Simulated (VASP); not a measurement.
Set up this calculation in VASP 6.6.1, as the native input.

* Task: single point
* Functional: PBE
* Potentials or basis: VASP PAW PBE potentials, release 64 (Sn_d, O_h)
* Cutoff: 1340 eV
* k mesh: 7 × 7 × 5
* Occupations: gaussian, width 0.02 eV
* Spin: no spin polarisation
* Dipole correction: no
* Further INCAR settings: ALGO = Normal; EDIFF = 1e-06; NBANDS = 28

The structure of SnO lies in POSCAR:

```
SnO
1.0
    3.8136952200      0.0000000000      0.0000000000
    0.0000000000      3.8136952200      0.0000000000
    0.0000000000      0.0000000000      4.8869133000
Sn O
2 2
Direct
    0.5000000000      0.0000000000      0.7646261400
    0.0000000000      0.5000000000      0.2353738600
    0.0000000000      0.0000000000      0.0000000000
    0.5000000000      0.5000000000      0.0000000000
```

These files were run (other wordings do the same):

INCAR

```
ALGO = Normal
EDIFF = 1E-6
ENCUT = 1340
GGA = PE
GGA_COMPAT = F
ISIF = 2
ISMEAR = 0
LASPH = T
LCHARG = F
LREAL = F
LWAVE = F
NBANDS = 28
NELM = 120
PREC = Accurate
SIGMA = 0.02
```

KPOINTS

```
k-points
0
Gamma
  7 7 5
```

Potentials or basis: VASP PAW PBE potentials, release 64 (Sn_d, O_h).

Command:

```console
$ cat potpaw_PBE.64/Sn_d/POTCAR potpaw_PBE.64/O_h/POTCAR > POTCAR
$ mpirun -np 1 vasp_std > vasp.out
```

Results of the run:

The pressure is 3.8 GPa. The largest force is 0.447 eV/Å and the band gap on the k mesh is 0.39 eV (least direct gap 2.05 eV).

Caveat: the cell stands under pressure; semilocal functionals underestimate gaps, and a narrow one can read as zero; spin-orbit coupling is left out, which moves the levels of the heavy elements.

It took 2.8 min on 1 thread of Intel(R) Xeon(R) Platinum 8259CL CPU @ 2.50GHz (Skylake/Cascade Lake) (shared host), peak memory 0.48 GiB.
